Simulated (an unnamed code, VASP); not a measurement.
Si in VASP and in the unnamed code

File INCAR:

```
PREC = Accurate
ENCUT = 520
EDIFF = 1E-6
ISMEAR = 0
SIGMA = 0.05
LREAL = False
LASPH = True
NELM = 80
ALGO = Normal
ISIF = 2
LWAVE = False
LCHARG = False
NBANDS = 16
```

KPOINTS

```
Automatic mesh
0
Gamma
  10 10 6
```

POSCAR

```
Si
1.0
    0.0000000000     -2.7007989451     -2.7007989451
    0.0000000000      2.7007989451     -2.7007989451
    5.7797097425      0.0000000000      0.0000000000
Si
4
Direct
    0.5000000000      0.5000000000      0.0000000000
    0.0000000000      0.0000000000      0.5000000000
    0.0000000000      0.5000000000      0.2500000000
    0.5000000000      0.0000000000      0.7500000000
```

Input for the unnamed code:

```yaml
crystal:
  lattice:
    - [0.0, -2.7007989451, -2.7007989451]
    - [0.0, 2.7007989451, -2.7007989451]
    - [5.7797097425, 0.0, 0.0]
  atoms:
    - { symbol: Si, position: [0.5, 0.5, 0.0] }
    - { symbol: Si, position: [0.0, 0.0, 0.5] }
    - { symbol: Si, position: [0.0, 0.5, 0.25] }
    - { symbol: Si, position: [0.5, 0.0, 0.75] }
basis:
  ecutwfc: 420
kpoints:
  mp_grid: { grid: [10, 10, 6] }
hamiltonian:
  xc: lda
  pseudopotentials: { kind: paw, paw: { folder: soft_1 } }
scf:
  occupations: { method: gaussian, width: 0.05 }
output:
  forces: true
  stress: true
  eigenvalues: true
```

Change from the starting cell: mode 6 frozen in at +0.000 Å, normal strain along x +0.0700.

Alike in both runs: task single point; functional LDA; k mesh 10 × 10 × 6; occupations gaussian, width 0.05 eV; no spin polarisation.

|  | VASP | unnamed code |
| --- | --- | --- |
| version | VASP 6.6.1 | unnamed code |
| potentials or method | VASP PAW LDA potentials, release 64 (Si), cutoff 520 eV | scalar-relativistic, plane waves, PAW |
| valence electrons in the cell | 16 | 16 |

```csv
,VASP,unnamed code,unnamed code less VASP
gap on the k mesh at the Fermi level (eV),0.20,0.20,+0.002
least direct gap on the mesh (eV),0.88,0.88,+0.002
pressure (GPa),-5.7,-5.7,-0.04
"traceless stress, the component that is largest in VASP (GPa)",-4.77,-4.77,+0.001
```

LDA's correlation is that of Perdew and Zunger in VASP and of Perdew and Wang (1992) in the unnamed code.

Run times:

|  | VASP | unnamed code |
| --- | --- | --- |
| wall time | not given | 9.9 s |
| run on | 1 core | 1 thread |
| processor | AMD EPYC 9R45 (Zen 5) | Arm Neoverse N1 |
| launch command | `mpirun -np 1 vasp_std > vasp.out` | `dft run input.yaml --threads 1 --pin off --max-ram 2048MiB --backend cpu --events-out ev --progress --plain --runs-dir out` |

Each run was timed once on a shared host, so it is rough. A run may also have computed things that aren't shown. The unnamed code was a development build. These times show the scale of the cost.
